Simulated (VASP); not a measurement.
# B3N (P-6m2) in VASP: a series of runs

The runs below take B3N through single point, relaxation of cell and atoms, with PBE.

Everything below comes from runs of VASP 6.6.1. Logs are shortened: lines on timing, memory, paths and dates and some standing lists are left out, and cuts for length are marked.

## (1) The cell of the first run

Symmetry: P-6m2, No. 187, hexagonal system. Conventional cell: a = 2.689 Å, b = 2.689 Å, c = 7.683 Å, α = 90.00°, β = 90.00°, γ = 120.00°. Within 2.1 Å of B (site symmetry -6m2) lie 3 N at 1.55 Å. Within 2.1 Å of B (site symmetry -6m2) lie 3 B at 1.55 Å. Within 2.1 Å of B (site symmetry -6m2) lie 3 B at 1.55 Å. N (site symmetry -6m2) has 3 B at 1.55 Å within 2.1 Å.

## (2) Single point, PBE

INCAR reads:

```
SYSTEM = B3N
  PREC = Accurate
  ENCUT = 600
  EDIFF = 1E-6
  ISMEAR = 0
  SIGMA = 0.2
  LREAL = .FALSE.
  LASPH = .TRUE.
  NELM = 120
  ALGO = Normal
  ISIF = 2
  LWAVE = .FALSE.
  LCHARG = .FALSE.
  GGA = PE
  NBANDS = 15
  GGA_COMPAT = .FALSE.
```

KPOINTS reads:

```
Automatic mesh
0
G
  8 8 4
  0 0 0
```

POSCAR reads:

```
B3N
1.0
    2.6886102910      0.0000000000      0.0000000000
   -1.3443051455      2.3284048129      0.0000000000
    0.0000000000      0.0000000000      7.6832468201
B N
3 1
Direct
    0.0000000000      0.0000000000      0.0000000000
    0.3333333333      0.6666666667      0.5000000000
    0.6666666667      0.3333333333      0.5000000000
    0.3333333333      0.6666666667      0.0000000000
```

Potentials or basis: VASP PAW PBE potentials, release 64 (B, N).

Command:

```bash
cat potpaw_PBE.64/B/POTCAR potpaw_PBE.64/N/POTCAR > POTCAR
mpirun -np 1 vasp_std > vasp.out
```

OUTCAR:

```text
SYSTEM = B3N
   PREC = Accurate
   ENCUT = 600
   EDIFF = 1E-6
   ISMEAR = 0
   LREAL = .FALSE.
   LASPH = .TRUE.
   NELM = 120
   ISIF = 2
   GGA = PE

 ion  position               nearest neighbor table
   1  0.000  0.000  0.000-   4 1.55   4 1.55   4 1.55
   2  0.333  0.667  0.500-   3 1.55   3 1.55   3 1.55
   3  0.667  0.333  0.500-   2 1.55   2 1.55   2 1.55
   4  0.333  0.667  0.000-   1 1.55   1 1.55   1 1.55

  LATTYP: Found a hexagonal cell.
 ALAT       =     2.6886102910
 C/A-ratio  =     2.8577019309

  Lattice vectors:

 A1 = (   2.6886102910,   0.0000000000,   0.0000000000)
 A2 = (  -1.3443051455,   2.3284048129,   0.0000000000)
 A3 = (   0.0000000000,   0.0000000000,   7.6832468201)

Analysis of symmetry for initial positions (statically):
=====================================================================
 Subroutine PRICEL returns:
 Original cell was already a primitive cell.

 Routine SETGRP: Setting up the symmetry group for a
 hexagonal supercell.

 Subroutine GETGRP returns: Found 12 space group operations
 (whereof 12 operations were pure point group operations)
 out of a pool of 24 trial point group operations.

The static configuration has the point symmetry D_3h.

Analysis of symmetry for dynamics (positions and initial velocities):
=====================================================================
 Subroutine PRICEL returns:
 Original cell was already a primitive cell.

 Routine SETGRP: Setting up the symmetry group for a
 hexagonal supercell.

 Subroutine GETGRP returns: Found 12 space group operations
 (whereof 12 operations were pure point group operations)
 out of a pool of 24 trial point group operations.

The dynamic configuration has the point symmetry D_3h.

 Subroutine INISYM returns: Found 12 space group operations
 (whereof 12 operations are pure point group operations),
 and found     1 'primitive' translations

----------------------------------------------------------------------------------------

                                     Primitive cell

  volume of cell :      48.0985

  direct lattice vectors                    reciprocal lattice vectors
     2.688610291  0.000000000  0.000000000     0.371939363  0.214739292  0.000000000
    -1.344305145  2.328404813  0.000000000     0.000000000  0.429478583  0.000000000
     0.000000000  0.000000000  7.683246820     0.000000000  0.000000000  0.130153309

  length of vectors
     2.688610291  2.688610291  7.683246820     0.429478583  0.429478583  0.130153309

  position of ions in fractional coordinates (direct lattice)
     0.000000000  0.000000000  0.000000000
     0.333333333  0.666666667  0.500000000
     0.666666667  0.333333333  0.500000000
     0.333333333  0.666666667  0.000000000

  ion indices of the primitive-cell ions
   primitive index   ion index
                 1           1
                 2           2
                 3           3
                 4           4

----------------------------------------------------------------------------------------

 KPOINTS: Automatic mesh

Automatic generation of k-mesh.
 Grid dimensions read from file:
 generate k-points for:    8    8    4

 Generating k-lattice:

  Cartesian coordinates                     Fractional coordinates (reciprocal lattice)
     0.046492420  0.026842411  0.000000000     0.125000000  0.000000000  0.000000000
     0.000000000  0.053684823  0.000000000     0.000000000  0.125000000  0.000000000
     0.000000000  0.000000000  0.032538327     0.000000000  0.000000000  0.250000000

  Length of vectors
     0.053684823  0.053684823  0.032538327

  Shift w.r.t. Gamma in fractional coordinates (k-lattice)
     0.000000000  0.000000000  0.000000000

 Subroutine IBZKPT returns following result:
 ===========================================

 Found     30 irreducible k-points:

 Following reciprocal coordinates:
            Coordinates               Weight
  0.000000  0.000000  0.000000      1.000000
  0.125000  0.000000  0.000000      6.000000
  0.250000  0.000000  0.000000      6.000000
  0.375000  0.000000  0.000000      6.000000
  0.500000  0.000000  0.000000      3.000000
  0.125000  0.125000  0.000000      6.000000
[... 16 lines left out ...]
  0.250000  0.000000  0.500000      6.000000
  0.375000  0.000000  0.500000      6.000000
 [... further k-points ...]
   k-points           NKPTS =     30   k-points in BZ     NKDIM =     30   number of bands    NBANDS=     15
   number of dos      NEDOS =    301   number of ions     NIONS =      4
   total plane-waves  NPLWV =  36864
   dimension x,y,z NGX =    24 NGY =   24 NGZ =   64
   dimension x,y,z NGXF=    48 NGYF=   48 NGZF=  128
   ions per type =               3   1
   NGX,Y,Z   is equivalent  to a cutoff of  14.84, 14.84, 13.85 a.u.
   NGXF,Y,Z  is equivalent  to a cutoff of  29.68, 29.68, 27.70 a.u.
 SYSTEM =  B3N
   PREC   = accura    normal or accurate (medium, high low for compatibility)
   ISTART =      0    job   : 0-new  1-cont  2-samecut
   ICHARG =      2    charge: 1-file 2-atom 10-const
   ISPIN  =      1    spin polarized calculation?
   LNONCOLLINEAR =      F non collinear calculations
   LSORBIT =      F    spin-orbit coupling
   LASPH  =      T    aspherical Exc in radial PAW
   ENCUT  =  600.0 eV  44.10 Ry    6.64 a.u.   5.37  5.37 15.35*2*pi/ulx,y,z
   NELM   =    120;   NELMIN=  2; NELMDL= -5     # of ELM steps
   EDIFF  = 0.1E-05   stopping-criterion for ELM
   LREAL  =      F    real-space projection
   EDIFFG = 0.1E-04   stopping-criterion for IOM
   NSW    =      0    number of steps for IOM
   IBRION =     -1    ionic relax: 0-MD 1-quasi-New 2-CG
   NFREE  =      0    steps in history (QN), initial steepest desc. (CG)
   ISIF   =      2    stress and relaxation
   ISYM   =      2    0-nonsym 1-usesym 2-fastsym
   POTIM  = 0.5000    time-step for ionic-motion
   TEBEG  =    0.0;   TEEND  =   0.0 temperature during run
   PSTRESS=    0.0 pullay stress
   NELECT =      14.0000    total number of electrons
   NUPDOWN=      -1.0000    fix difference up-down
   EMIN   =  10.00;   EMAX   =-10.00  energy-range for DOS
   EFERMI =   0.00;   METHOD = LEGACY
   ISMEAR =     0;   SIGMA  =   0.20  broadening in eV -4-tet -1-fermi 0-gaus
   EFERMI_NEDOS =   21; number of points for ismear=-14 and -15
   IALGO  =     38    algorithm
   IMIX   =      4    mixing-type and parameters
     AMIX     =   0.40;   BMIX     =  1.00
     AMIX_MAG =   1.60;   BMIX_MAG =  1.00
  volume/ion in A,a.u.               =      12.02        81.15
  Fermi-wavevector in a.u.,A,eV,Ry     =   1.084944  2.050246 16.015451  1.177102
  Thomas-Fermi vector in A             =   2.221046
   LORBIT       =      0    0 simple, 1 ext, 2 COOP (PROOUT), +10 PAW based schemes
   GGA     = PE    functional components
   LHFCALC =     F    Hartree Fock is set to
   AEXX    =    0.0000 exact exchange contribution
   IVDW    =     0    specifies the selected vdW correction
   LEPSILON=     F    determine dielectric tensor
   LRPA    =     F    only Hartree local field effects (RPA)
 non-spin polarized calculation
 Gauss-broadening in eV      SIGMA  =   0.20
  energy-cutoff  :      600.00
  volume of cell :       48.10
 maximum number of plane-waves:      1650
 NGX is ok and might be reduce to    24

 number of electron      13.9999998 magnetization

 Free energy of the ion-electron system (eV)
  ---------------------------------------------------
  ext. energy  EPLUGINS =         0.00000000
  ---------------------------------------------------
  free energy    TOTEN  =       -27.42982387 eV

  energy without entropy =      -27.41256180  energy(sigma->0) =      -27.42119283

 E-fermi :   0.7269     XC(G=0):  -8.7790

 val. band max:        0.5679542037   @ k =   0.3750   0.0000   0.0000
 cond. band min:       0.8073084958   @ k =   0.1250   0.1250   0.5000
 fundamental gap:      0.2393542921
 Fermi energy:         0.7268593590

 k-point     1 :       0.0000    0.0000    0.0000
  band No.  band energies     occupation
      1     -16.2683      2.00000
      2     -10.3741      2.00000
      3      -4.2399      2.00000
      4      -2.0971      2.00000
      5      -1.3360      2.00000
      6      -1.3360      2.00000
      7       3.4333      0.00000
      8       3.4333      0.00000
      9       5.3388      0.00000
     10       9.3405      0.00000
     11       9.8975      0.00000
     12      10.1023      0.00000
     13      10.1023      0.00000
     14      12.3420      0.00000
     15      12.3420      0.00000

 k-point     2 :       0.1250    0.0000    0.0000
  band No.  band energies     occupation
      1     -16.0163      2.00000
      2     -10.0665      2.00000
      3      -3.8932      2.00000
      4      -2.4327      2.00000
      5      -1.7711      2.00000
      6      -1.7227      2.00000
      7       2.2598      0.00000
      8       2.7356      0.00000
      9       5.8243      0.00000
     10       9.0676      0.00000
     11       9.6653      0.00000
     12      10.9579      0.00000
     13      11.1398      0.00000
     14      12.4827      0.00000
     15      12.6255      0.00000

 k-point     3 :       0.2500    0.0000    0.0000
  band No.  band energies     occupation
      1     -15.3051      2.00000
      2      -9.1500      2.00000
      3      -4.7086      2.00000
      4      -2.8975      2.00000
      5      -2.6423      2.00000
      6      -0.6209      2.00000
      7      -0.2941      2.00000
      8       1.4944      0.00000
      9       6.9222      0.00000
     10       7.7703      0.00000
     11       9.3126      0.00000
     12      11.3851      0.00000
     13      12.3083      0.00000
     14      12.8281      0.00000
     15      13.0793      0.00000

 k-point     4 :       0.3750    0.0000    0.0000
  band No.  band energies     occupation
      1     -14.3429      2.00000
      2      -7.6472      2.00000
      3      -6.8831      2.00000
      4      -3.3521      2.00000
      5      -3.0756      2.00000
      6      -1.4729      2.00000
      7       0.5680      1.73883
      8       1.0932      0.00959
      9       5.6803      0.00000
     10       7.7907      0.00000
     11       7.9904      0.00000
     12       9.9219      0.00000
     13      12.2398      0.00000
     14      13.7197      0.00000
     15      14.2899      0.00000
[... 307 lines left out ...]
 k-point    22 :       0.1250    0.0000    0.5000
  band No.  band energies     occupation
      1     -16.0160      2.00000
      2     -10.0732      2.00000
      3      -3.7002      2.00000
      4      -2.4520      2.00000
      5      -2.0253      2.00000
      6      -1.7710      2.00000
      7       2.2601      0.00000
      8       2.7356      0.00000
      9       7.1357      0.00000
     10       7.7041      0.00000
     11       9.9662      0.00000
     12      10.8189      0.00000
     13      11.1398      0.00000
     14      11.8802      0.00000
     15      12.5135      0.00000

 k-point    23 :       0.2500    0.0000    0.5000
  band No.  band energies     occupation
      1     -15.3049      2.00000
      2      -9.1553      2.00000
      3      -4.7110      2.00000
      4      -2.7445      2.00000
      5      -2.6423      2.00000
      6      -0.8825      2.00000
      7      -0.2939      2.00000
      8       1.4943      0.00000
      9       7.4363      0.00000
     10       7.8708      0.00000
     11      10.0503      0.00000
     12      10.1961      0.00000
     13      11.4595      0.00000
     14      12.5172      0.00000
     15      13.6914      0.00000

 k-point    24 :       0.3750    0.0000    0.5000
  band No.  band energies     occupation
      1     -14.3427      2.00000
      2      -7.6485      2.00000
      3      -6.8867      2.00000
      4      -3.3520      2.00000
      5      -3.0779      2.00000
      6      -1.3830      2.00000
      7       0.5678      1.73921
      8       0.9384      0.13470
      9       5.6821      0.00000
     10       7.6623      0.00000
     11       8.1071      0.00000
     12      11.2431      0.00000
     13      11.5350      0.00000
     14      12.3713      0.00000
     15      15.2059      0.00000

 [... further k-points ...]

------------------------ aborting loop because EDIFF is reached ----------------------------------------

  FORCE on cell =-STRESS in cart. coord.  units (eV):
  Direction    XX          YY          ZZ          XY          YZ          ZX
  --------------------------------------------------------------------------------------
  -------------------------------------------------------------------------------------
  Total       -0.0248687     -0.0248687      0.0841166      0.0000000      0.0000000      0.0000000
  in kB       -0.8283872     -0.8283872      2.8019562      0.0000000      0.0000000      0.0000000
  external PRESSURE =       0.3817273 kB  Pullay stress =       0.0000000 kB

 VOLUME and BASIS-vectors are now :
 -----------------------------------------------------------------------------
  energy-cutoff  :      600.00
  volume of cell :       48.10
      direct lattice vectors                 reciprocal lattice vectors
     2.688610291  0.000000000  0.000000000     0.371939363  0.214739292  0.000000000
    -1.344305145  2.328404813  0.000000000     0.000000000  0.429478583  0.000000000
     0.000000000  0.000000000  7.683246820     0.000000000  0.000000000  0.130153309

 POSITION                                       TOTAL-FORCE (eV/Angst)
 -----------------------------------------------------------------------------------
      0.00000      0.00000      0.00000         0.000000     -0.000000      0.000000
     -0.00000      1.55227      3.84162        -0.000000      0.000000      0.000000
      1.34431      0.77613      3.84162        -0.000000      0.000000      0.000000
     -0.00000      1.55227      0.00000        -0.000000      0.000000      0.000000
 -----------------------------------------------------------------------------------
    total drift:                                0.000001     -0.000000     -0.000000

  FREE ENERGIE OF THE ION-ELECTRON SYSTEM (eV)
  ---------------------------------------------------
  free  energy   TOTEN  =       -27.4298238695 eV

  energy  without entropy=      -27.4125617959  energy(sigma->0) =      -27.42119283
```

Run time: 18 s. Hardware: 1 thread of Intel Xeon (Emerald Rapids), shared host; peak memory 0.18 GiB.

Results:

| Quantity | Value |
| --- | --- |
| Free energy | -27.4298 eV |
| Pressure | 0.0 GPa |
| Band gap on the k mesh | zero (bands 7 and 8 overlap by 3.19 eV) |

Stress tensor (GPa, compression positive):
```
-0.08  0.00  0.00
 0.00 -0.08  0.00
 0.00  0.00  0.28
```

Levels at points of the mesh, in eV from the Fermi level:
```tsv
k point	band 5	band 6	band 7	band 8	band 9	band 10
(0.00, 0.00, 0.00)	-2.06	-2.06	2.71	2.71	4.61	8.61
(0.50, 0.00, 0.00)	-4.34	-1.28	-0.49	1.77	3.65	5.32
(0.00, 0.00, 0.50)	-2.06	-2.06	2.71	2.71	5.89	6.81
(0.50, 0.00, 0.50)	-4.34	-1.25	-0.49	1.75	3.81	4.87
```

Caveat: this functional lacks dispersion, which binds layers or chains, so the pressure and a relaxed spacing across them are unreliable.

## (3) Relaxation of cell and atoms, PBE

This run uses another cell than the first one, of 8.82 Å³/atom.

INCAR reads:

```
ALGO     = Normal         # electronic algorithm
EDIFF    = 1E-7           # SCF threshold, eV
EDIFFG   = -0.08          # ionic threshold
ENCUT    = 600            # plane-wave cutoff, eV
GGA      = PE             # functional
GGA_COMPAT= False        
IBRION   = 2              # ionic algorithm
ISIF     = 3              # what is computed and relaxed
ISMEAR   = 0              # smearing method
LASPH    = True           # aspherical terms in the spheres
LCHARG   = False          # write CHGCAR
LREAL    = False          # projectors in reciprocal space
LWAVE    = False          # write WAVECAR
NELM     = 120            # most SCF steps
NELMIN   = 4            
NSW      = 36             # ionic steps
PREC     = Accurate       # precision mode
SIGMA    = 0.2            # smearing width, eV
```

KPOINTS reads:

```
k-points
0
Gamma
  8 8 4
```

POSCAR reads:

```
B3N
1.0
    2.6500000000      0.0000000000      0.0000000000
   -1.3250000000      2.2949673200      0.0000000000
    0.0000000000      0.0000000000      5.8000000000
B N
3 1
Direct
    0.0000000000      0.0000000000      0.0000000000
    0.3333333300      0.6666666700      0.5000000000
    0.6666666700      0.3333333300      0.5000000000
    0.3333333300      0.6666666700      0.0000000000
```

Potentials or basis: VASP PAW PBE potentials, release 64 (B, N).

Command:

```bash
cat potpaw_PBE.64/B/POTCAR potpaw_PBE.64/N/POTCAR > POTCAR
mpirun -np 1 vasp_std > vasp.out
```

Run time: 77 s. Hardware: 1 thread of Intel Xeon 8481C, shared host; peak memory 0.17 GiB.

Results (log left out):

- Free energy: -27.3992 eV
- Relaxed volume: 11.29 Å³/atom
- Relaxed cell: a = 2.689 Å, b = 2.689 Å, c = 7.209 Å, α = 90.00°, β = 90.00°, γ = 120.00°
- Space group after relaxing (to 0.1 Å): P-6m2 (No. 187)
- Energy gained by relaxing: 61.5 meV/atom
- Ionic steps: 9
- Pressure after relaxing: -0.1 GPa
- Band gap on the k mesh: zero (bands 7 and 8 overlap by 3.23 eV)

Stress tensor (GPa, compression positive):
```
-0.17  0.00  0.00
 0.00 -0.17  0.00
 0.00  0.00  0.11
```

Step by step:
```
step  energy change (eV)  largest force (eV/Å)  pressure (GPa)  volume (Å³)
   1              0.0000                0.0000           12.83        35.27
   2             -0.0320                0.0000           -7.20        39.00
   3             -0.0792                0.0000            0.70        37.31
   4             -0.1212                0.0000            0.60        38.14
   5             -0.2003                0.0000            0.90        40.60
   6             -0.2389                0.0000            2.45        45.40
   7             -0.2419                0.0000            2.09        44.38
   8             -0.1938                0.0000           -6.80        47.95
   9             -0.2460                0.0000           -0.07        45.15
```

Final structure:
```
B N
1.0
     2.68924    0.00000    0.00000
    -1.34462    2.32895    0.00000
     0.00000    0.00000    7.20894
B N
3 1
Direct
  0.00000 0.00000 0.00000
  0.33333 0.66667 0.50000
  0.66667 0.33333 0.50000
  0.33333 0.66667 0.00000
```

Levels at points of the mesh, in eV from the Fermi level:
| k point | band 4 | band 5 | band 6 | band 7 | band 8 | band 9 | band 10 | band 11 |
| --- | --- | --- | --- | --- | --- | --- | --- | --- |
| (0.00, 0.00, 0.00) | -2.66 | -2.25 | -2.25 | 2.70 | 2.70 | 4.75 | 8.90 | 9.19 |
| (0.50, 0.00, 0.00) | -6.28 | -4.52 | -1.49 | -0.49 | 1.73 | 3.44 | 5.48 | 6.98 |
| (0.00, 0.00, 0.50) | -3.22 | -2.25 | -2.25 | 2.70 | 2.70 | 6.18 | 7.28 | 9.19 |
| (0.50, 0.00, 0.50) | -6.29 | -4.52 | -1.41 | -0.49 | 1.71 | 3.64 | 4.80 | 7.09 |

Caveat: the volume moved by over 15 % at a fixed basis, so the end points are rough; this functional lacks dispersion, which binds layers or chains, so the pressure and a relaxed spacing across them are unreliable.

The gap in the log of VASP goes by the Fermi energy; the results here count the filled bands.